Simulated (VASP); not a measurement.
**PbSeS: single point with r2SCAN**

Slab: PbSeS, a slab with vacuum.

```
CELL_PARAMETERS angstrom
3.89399 0.00000 0.00000
-1.94699 3.37229 0.00000
0.00000 0.00000 30.13158
ATOMIC_POSITIONS crystal
Pb 0.00000 0.00000 0.30042
S 0.33333 0.66667 0.35051
Se 0.66667 0.33333 0.24514
```

- Program: VASP 6.6.1
- Task: single point
- Functional: r2SCAN
- Potentials or basis: VASP PAW PBE potentials, release 64 (Pb_d, S, Se)
- Cutoff: 520 eV
- k mesh: 12 × 12 × 1
- Occupations: gaussian, width 0.01 eV
- Spin: no spin polarisation

- Largest force: 0.015 eV/Å
- Band gap on the k mesh: 0.45 eV, indirect (least direct gap 0.78 eV)

Forces on the atoms (eV/Å):
```
Pb   0.000  0.000  0.006
S    0.000  0.000  0.010
Se   0.000  0.000 -0.015
```

Levels at points of the mesh, in eV from the valence-band top:
| k point | band 11 | band 12 | band 13 | band 14 | band 15 | band 16 |
| --- | --- | --- | --- | --- | --- | --- |
| (0.00, 0.00, 0.00) | -0.88 | 0.00 | 0.00 | 1.01 | 3.70 | 5.28 |
| (0.50, 0.00, 0.00) | -2.19 | -0.64 | -0.33 | 0.45 | 4.61 | 6.14 |

Run time: 27 min on 1 thread of Intel(R) Xeon(R) Platinum 8259CL CPU @ 2.50GHz (Skylake/Cascade Lake), with other jobs on the host, peak memory 0.61 GiB.

Caveat: the PAW data sets were made with another functional, which shifts forces and pressure a little; spin-orbit coupling is left out, which moves the levels of the heavy elements.
